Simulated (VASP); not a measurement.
Runs of VASP 6.6.1 on AlB2As3. The structure is that of space group I4/mmm (No. 139), or close to it. The cells are those of the table. The cell was generated, and may not be a known phase.

```csv
task,cell,k mesh,cutoff (eV),gap on the mesh (eV),pressure (GPa),relaxed volume (Å³/atom)
single point,"a = 5.359 Å, angles 114.9, 114.9, 99.2°, 6 atoms",4 × 4 × 4,520,none,(a),-
single point,"a = 5.446 Å, angles 130.9, 130.9, 72.0°, 6 atoms",12 × 12 × 12,520,none,0.2,-
single point,"a = 5.472 Å, angles 131.4, 131.4, 71.2°, 6 atoms",4 × 4 × 4,520,none,0.0,-
relaxation of cell and atoms,"relaxed from a = 5.359 Å, angles 114.9, 114.9, 99.2°, 6 atoms",4 × 4 × 4,600,none,0.1,15.05
relaxation of cell and atoms,"relaxed from a = 5.432 Å, angles 130.5, 130.5, 72.6°, 6 atoms",12 × 12 × 12,600,none,0.0,15.08
```

Alike in all rows: level PBE; potentials or basis VASP PAW PBE potentials, release 64 (Al, B, As); no spin polarisation; smearing gaussian 0.1 eV.

Problem. Fill in the values left out.

Solution. (a) 7.2.

Caveats: some runs use coarse meshes; the stress differs along the axes, from -3 to 28 GPa (at least some runs); the volume moved by over 15 % at a fixed basis, so the end points are rough (at least some runs).

A k mesh can miss the band edges, and the runs leave out spin-orbit coupling on As.

A gap of «none» marks levels without a gap at the run's occupations.

Wall time of the runs with 6 atoms in the input: PBE single point (3 runs), 22 s to 3.6 min each; PBE cell relaxation (2 runs), 3.8 to 9 min each. They ran on one MPI rank of AMD EPYC 9R45 (Zen 5). Launch command: `mpirun -np 1 vasp_std > vasp.out`. The times give a sense of scale, and aren't a controlled comparison. The hosts were shared with other jobs.
